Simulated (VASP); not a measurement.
# SiGe in VASP: a series of runs

Runs on SiGe. Level: PBE+D3(BJ). Tasks: single point.

Program: VASP 6.6.1. These are calculated values, not measurements. Logs are shortened: lines on timing, memory, paths and dates and some standing lists are left out, and cuts for length are marked.

### 1 The cell of the first run

The cell holds a slab with vacuum, 4 atoms: a = 3.921 Å, b = 3.921 Å, c = 18.676 Å, α = 90.00°, β = 90.00°, γ = 120.00°.

### 2 Single point, PBE+D3(BJ) (layers slid over each other)

File INCAR:

```
SYSTEM = SiGe
PREC = Accurate
ENCUT = 410
EDIFF = 1E-6
ISMEAR = 0
SIGMA = 0.1
LREAL = .False.
LASPH = .True.
NELM = 120
ALGO = Normal
ISIF = 2
LWAVE = .False.
LCHARG = .False.
LDIPOL = .True.
IDIPOL = 3
DIPOL = 0.5 0.5 0.366
GGA = PE
IVDW = 12
NBANDS = 26
GGA_COMPAT = .False.
NELMDL = -8
```

File KPOINTS:

```
regular mesh
0
Gamma
  9 9 1
  0 0 0
```

File POSCAR:

```
SiGe
1.0
    3.9205605378      0.0000000000      0.0000000000
   -1.9602802689      3.3953050228      0.0000000000
    0.0000000000      0.0000000000     18.6764415326
Si Ge
2 2
Direct
    0.3333333333      0.6666666667      0.2724405909
    0.5000000000      1.0000000000      0.4913377913
    0.6666666667      0.3333333333      0.2409452567
    0.8333333333      0.6666666667      0.4598424572
```

Potentials or basis: VASP PAW PBE potentials, release 64 (Si, Ge_d).

Started as:

```bash
$ cat potpaw_PBE.64/Si/POTCAR potpaw_PBE.64/Ge_d/POTCAR > POTCAR
$ mpirun -np 1 vasp_std > vasp.out
```

OUTCAR:

```text
SYSTEM = SiGe
   PREC = Accurate
   ENCUT = 410
   EDIFF = 1E-6
   ISMEAR = 0
   LREAL = .False.
   LASPH = .True.
   NELM = 120
   ISIF = 2
   GGA = PE
   IVDW = 12
   NELMDL = -8
 IVDW          = 12

 ion  position               nearest neighbor table
   1  0.333  0.667  0.272-   3 2.34   3 2.34   3 2.34
   2  0.500  0.000  0.491-   4 2.34   4 2.34   4 2.34
   3  0.667  0.333  0.241-   1 2.34   1 2.34   1 2.34
   4  0.833  0.667  0.460-   2 2.34   2 2.34   2 2.34

  LATTYP: Found a hexagonal cell.
 ALAT       =     3.9205605378
 C/A-ratio  =     4.7637171656

  Lattice vectors:

 A1 = (   3.9205605378,   0.0000000000,   0.0000000000)
 A2 = (  -1.9602802689,   3.3953050228,   0.0000000000)
 A3 = (   0.0000000000,   0.0000000000,  18.6764415326)

Analysis of symmetry for initial positions (statically):
=====================================================================
 Subroutine PRICEL returns:
 Original cell was already a primitive cell.

 Routine SETGRP: Setting up the symmetry group for a
 hexagonal supercell.

 Subroutine GETGRP returns: Found  2 space group operations
 (whereof  2 operations were pure point group operations)
 out of a pool of 24 trial point group operations.

The static configuration has the point symmetry C_1h.

Analysis of symmetry for dynamics (positions and initial velocities):
=====================================================================
 Subroutine PRICEL returns:
 Original cell was already a primitive cell.

 Routine SETGRP: Setting up the symmetry group for a
 hexagonal supercell.

 Subroutine GETGRP returns: Found  2 space group operations
 (whereof  2 operations were pure point group operations)
 out of a pool of 24 trial point group operations.

The dynamic configuration has the point symmetry C_1h.

 Subroutine INISYM returns: Found  2 space group operations
 (whereof  2 operations are pure point group operations),
 and found     1 'primitive' translations

----------------------------------------------------------------------------------------

                                     Primitive cell

  volume of cell :     248.6114

  direct lattice vectors                    reciprocal lattice vectors
     3.920560538  0.000000000  0.000000000     0.255065568  0.147262174  0.000000000
    -1.960280269  3.395305023  0.000000000     0.000000000  0.294524349  0.000000000
[... 94 lines left out ...]
   ISIF   =      2    stress and relaxation
   ISYM   =      2    0-nonsym 1-usesym 2-fastsym
   POTIM  = 0.5000    time-step for ionic-motion
   TEBEG  =    0.0;   TEEND  =   0.0 temperature during run
   PSTRESS=    0.0 pullay stress
   NELECT =      36.0000    total number of electrons
   NUPDOWN=      -1.0000    fix difference up-down
   EMIN   =  10.00;   EMAX   =-10.00  energy-range for DOS
   EFERMI =   0.00;   METHOD = LEGACY
   ISMEAR =     0;   SIGMA  =   0.10  broadening in eV -4-tet -1-fermi 0-gaus
   EFERMI_NEDOS =   21; number of points for ismear=-14 and -15
   IALGO  =     38    algorithm
   IMIX   =      4    mixing-type and parameters
     AMIX     =   0.40;   BMIX     =  1.00
     AMIX_MAG =   1.60;   BMIX_MAG =  1.00
  volume/ion in A,a.u.               =      62.15       419.43
  Fermi-wavevector in a.u.,A,eV,Ry     =   0.859677  1.624554 10.055311  0.739045
  Thomas-Fermi vector in A             =   1.977068
   LORBIT       =      0    0 simple, 1 ext, 2 COOP (PROOUT), +10 PAW based schemes
   GGA     = PE    functional components
   LHFCALC =     F    Hartree Fock is set to
   AEXX    =    0.0000 exact exchange contribution
   IVDW    =    12    specifies the selected vdW correction
   LEPSILON=     F    determine dielectric tensor
   LRPA    =     F    only Hartree local field effects (RPA)
 non-spin polarized calculation
 Gauss-broadening in eV      SIGMA  =   0.10
  energy-cutoff  :      410.00
  volume of cell :      248.61
 maximum number of plane-waves:      4741
 NGX is ok and might be reduce to    28
   NGX = 13   NGY = 13   NGZ = 61

 dipolmoment           0.000000      0.000000     -0.000003 electrons x Angstroem

 number of electron      35.9999995 magnetization

 dipolmoment           0.000000      0.000000      0.009549 electrons x Angstroem

 Free energy of the ion-electron system (eV)
  ---------------------------------------------------
  ext. energy  EPLUGINS =         0.00000000
  ---------------------------------------------------
  free energy    TOTEN  =       -17.56180044 eV

  energy without entropy =      -17.56158386  energy(sigma->0) =      -17.56169215

 E-fermi :  -1.2338     XC(G=0):  -4.2742

 val. band max:       -1.4168987696   @ k =   0.3333   0.2222   0.0000
 cond. band min:      -1.0520127945   @ k =   0.4444   0.1111   0.0000
 fundamental gap:      0.3648859750
 Fermi energy:        -1.2338352365

 k-point     1 :       0.0000    0.0000    0.0000
  band No.  band energies     occupation
      1     -25.5913      2.00000
      2     -25.5713      2.00000
      3     -25.5600      2.00000
      4     -25.5594      2.00000
      5     -25.5394      2.00000
      6     -25.5385      2.00000
[... 685 lines left out ...]
     25       4.6148      0.00000
     26       5.4299      0.00000

 [... further k-points ...]

------------------------ aborting loop because EDIFF is reached ----------------------------------------

 vacuum level on the upper side and lower side of the slab       (xc-potential included)        -0.072        -0.178

 Edisp (eV)   -0.94682

 E8    (eV) :    -0.4207

  FORCE on cell =-STRESS in cart. coord.  units (eV):
  Direction    XX          YY          ZZ          XY          YZ          ZX
  --------------------------------------------------------------------------------------
  -------------------------------------------------------------------------------------
  Total      -0.45096    -0.28760    -0.59751     0.00000     0.19626     0.00000
  in kB      -2.90619    -1.85342    -3.85066     0.00000     1.26482     0.00000
  external pressure =       -2.87 kB  Pullay stress =        0.00 kB

 VOLUME and BASIS-vectors are now :
 -----------------------------------------------------------------------------
  energy-cutoff  :      410.00
  volume of cell :      248.61
      direct lattice vectors                 reciprocal lattice vectors
     3.920560538  0.000000000  0.000000000     0.255065568  0.147262174  0.000000000
    -1.960280269  3.395305023  0.000000000     0.000000000  0.294524349  0.000000000
     0.000000000  0.000000000 18.676441533     0.000000000  0.000000000  0.053543390

 POSITION                                       TOTAL-FORCE (eV/Angst)
 -----------------------------------------------------------------------------------
     -0.00000      2.26354      5.08822        -0.000000     -0.005231      0.154187
      1.96028      0.00000      9.17644         0.000000      0.030349      0.004148
      1.96028      1.13177      4.50000         0.000000     -0.039105     -0.016128
      1.96028      2.26354      8.58822        -0.000000      0.013987     -0.142206
 -----------------------------------------------------------------------------------
    total drift:                               -0.000001     -0.000019      0.002560

  FREE ENERGIE OF THE ION-ELECTRON SYSTEM (eV)
  ---------------------------------------------------
  free  energy   TOTEN  =       -18.5086238115 eV

  energy  without entropy=      -18.5084072275  energy(sigma->0) =      -18.50851552

 vacuum level on the upper side and lower side of the slab         3.354         3.244
```

Run time: 2.6 min. Hardware: 1 thread of Intel Xeon Platinum 8488C (Sapphire Rapids), shared host; peak memory 0.36 GiB.

Results:

- Free energy: -18.5086 eV
- Largest force: 0.154 eV/Å
- Band gap on the k mesh: 0.36 eV (least direct gap 0.43 eV)
- Dispersion energy per atom: -0.237 eV

Forces in eV/Å, atoms in the order of the input:
```
Si   0.000 -0.005  0.154
Si   0.000  0.030  0.004
Ge   0.000 -0.039 -0.016
Ge   0.000  0.014 -0.142
```

Levels at points of the mesh, in eV from the valence-band top:
| k point | band 14 | band 15 | band 16 | band 17 | band 18 | band 19 | band 20 | band 21 | band 22 | band 23 |
| --- | --- | --- | --- | --- | --- | --- | --- | --- | --- | --- |
| (0.00, 0.00, 0.00) | -2.42 | -0.62 | -0.59 | -0.54 | -0.52 | 1.48 | 1.52 | 2.44 | 3.70 | 3.72 |

Caveat: the cell differs from its parent crystal (layers slid over each other).

### 3 Single point, PBE+D3(BJ) (layers slid over each other)

File INCAR:

```
PREC = Accurate
ENCUT = 410
EDIFF = 1E-6
ISMEAR = 0
SIGMA = 0.1
LREAL = False
LASPH = True
NELM = 120
ALGO = Normal
ISIF = 2
LWAVE = False
LCHARG = False
LDIPOL = True
IDIPOL = 3
DIPOL = 0.5 0.5 0.380
GGA = PE
IVDW = 12
NBANDS = 26
GGA_COMPAT = False
NELMDL = -8
```

File KPOINTS:

```
regular mesh
0
Gamma
  9 9 1
```

File POSCAR:

```
SiGe
1.0
    3.9205605378      0.0000000000      0.0000000000
   -1.9602802689      3.3953050228      0.0000000000
    0.0000000000      0.0000000000     18.6764415326
Si Ge
2 2
Direct
    0.3333333333      0.6666666667      0.2724405909
    0.5000000000      1.0000000000      0.5191803543
    0.6666666667      0.3333333333      0.2409452567
    0.8333333333      0.6666666667      0.4876850202
```

Potentials or basis: VASP PAW PBE potentials, release 64 (Si, Ge_d).

Started as:

```bash
$ cat potpaw_PBE.64/Si/POTCAR potpaw_PBE.64/Ge_d/POTCAR > POTCAR
$ mpirun -np 1 vasp_std > vasp.out
```

It took 2.6 min on 1 thread of Intel Xeon Platinum 8488C (Sapphire Rapids), shared host; peak memory 0.35 GiB.

Results (log left out):

```yaml
Free_energy: -18.4305 eV
Largest_force: 0.115 eV/Å
Band_gap_on_the_k_mesh: 0.45 eV
Dispersion_energy_per_atom: -0.218 eV
```

Forces on the atoms (eV/Å):
```
Si   0.000  0.004  0.115
Si   0.000  0.010 -0.040
Ge   0.000 -0.013  0.037
Ge   0.000 -0.001 -0.112
```

Levels at points of the mesh, in eV from the valence-band top:
```csv
k point,band 14,band 15,band 16,band 17,band 18,band 19,band 20,band 21,band 22,band 23
"(0.00, 0.00, 0.00)",-2.71,-0.59,-0.58,-0.55,-0.55,1.49,1.51,2.34,3.57,3.74
```

Caveat: the cell differs from its parent crystal (layers slid over each other).

### 4 Single point, PBE+D3(BJ) (layers slid over each other)

File INCAR:

```
SYSTEM = SiGe
  ALGO = Normal
  DIPOL = 0.5 0.5 0.398
  EDIFF = 1E-6
  ENCUT = 410
  GGA = PE
  GGA_COMPAT = .False.
  IDIPOL = 3
  ISIF = 2
  ISMEAR = 0
  IVDW = 12
  LASPH = .True.
  LCHARG = .False.
  LDIPOL = .True.
  LREAL = .False.
  LWAVE = .False.
  NBANDS = 26
  NELM = 120
  NELMDL = -8
  PREC = Accurate
  SIGMA = 0.1
```

File KPOINTS:

```
k-points
0
Gamma
  9 9 1
  0 0 0
```

File POSCAR:

```
SiGe
1.0
    3.9205605378      0.0000000000      0.0000000000
   -1.9602802689      3.3953050228      0.0000000000
    0.0000000000      0.0000000000     18.6764415326
Si Ge
2 2
Direct
    0.3333333333      0.6666666667      0.2724405909
    0.5000000000      1.0000000000      0.5555898598
    0.6666666667      0.3333333333      0.2409452567
    0.8333333333      0.6666666667      0.5240945257
```

Started as:

```bash
$ cat potpaw_PBE.64/Si/POTCAR potpaw_PBE.64/Ge_d/POTCAR > POTCAR
$ mpirun -np 1 vasp_std > vasp.out
```

It took 2.5 min on 1 thread of Intel Xeon Platinum 8488C (Sapphire Rapids), shared host; peak memory 0.35 GiB.

The run converged. Its results:

* Free energy: -18.3434 eV
* Largest force: 0.064 eV/Å
* Band gap on the k mesh: 0.18 eV
* Dispersion energy per atom: -0.200 eV

Forces in eV/Å, atoms in the order of the input:
```
Si   0.000  0.003  0.063
Si   0.000  0.001 -0.037
Ge   0.000 -0.003  0.038
Ge   0.000 -0.002 -0.064
```

Levels at points of the mesh, in eV from the valence-band top:
| k point | band 16 | band 17 | band 18 | band 19 | band 20 | band 21 |
| --- | --- | --- | --- | --- | --- | --- |
| (0.00, 0.00, 0.00) | -0.71 | -0.70 | -0.70 | 1.36 | 1.37 | 2.19 |

Caveat: the cell differs from its parent crystal (layers slid over each other).

(Part 1 of 2 ends here.)
